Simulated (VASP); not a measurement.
A run of VASP 6.6.1 is set up as follows.

INCAR

```
PREC     = Accurate       # precision mode
ENCUT    = 520            # plane-wave cutoff, eV
EDIFF    = 1E-6           # SCF threshold, eV
ISMEAR   = 0              # smearing method
SIGMA    = 0.1            # smearing width, eV
LREAL    = F              # projectors in reciprocal space
LASPH    = T              # aspherical terms in the spheres
NELM     = 80             # most SCF steps
ALGO     = Normal         # electronic algorithm
ISIF     = 2              # what is computed and relaxed
LWAVE    = F              # write WAVECAR
LCHARG   = F              # write CHGCAR
GGA      = PE             # functional
NBANDS   = 26             # bands
```

Contents of KPOINTS:

```
regular mesh
0
Gamma
  4 4 4
```

Contents of POSCAR:

```
Ga2AsP
1.0
    3.9952189035      0.0000000000      0.0000000000
    0.0000000000      3.9952189035      0.0000000000
    0.0000000000      0.0000000000      5.5741452814
Ga P As
2 1 1
Direct
    0.5000000000      0.0000000000      0.7409666558
    0.0000000000      0.5000000000      0.2590333442
    0.5000000000      0.5000000000      0.5000000000
    0.0000000000      0.0000000000      0.0000000000
```

Potentials or basis: VASP PAW PBE potentials, release 64 (Ga_d, P, As).

Command:

```console
$ cat potpaw_PBE.64/Ga_d/POTCAR potpaw_PBE.64/P/POTCAR potpaw_PBE.64/As/POTCAR > POTCAR
$ mpirun -np 1 vasp_std > vasp.out
```

(1) What does it give for the pressure?

(2) Estimate the band gap on the k mesh.

Answers

(1) 0.1 GPa.

(2) 0.79 eV.

The PBE single point behind this (4 atoms in its input) needed 70 s of wall time on one MPI rank of Intel Xeon 8259CL. The host was shared, so the time is rough.
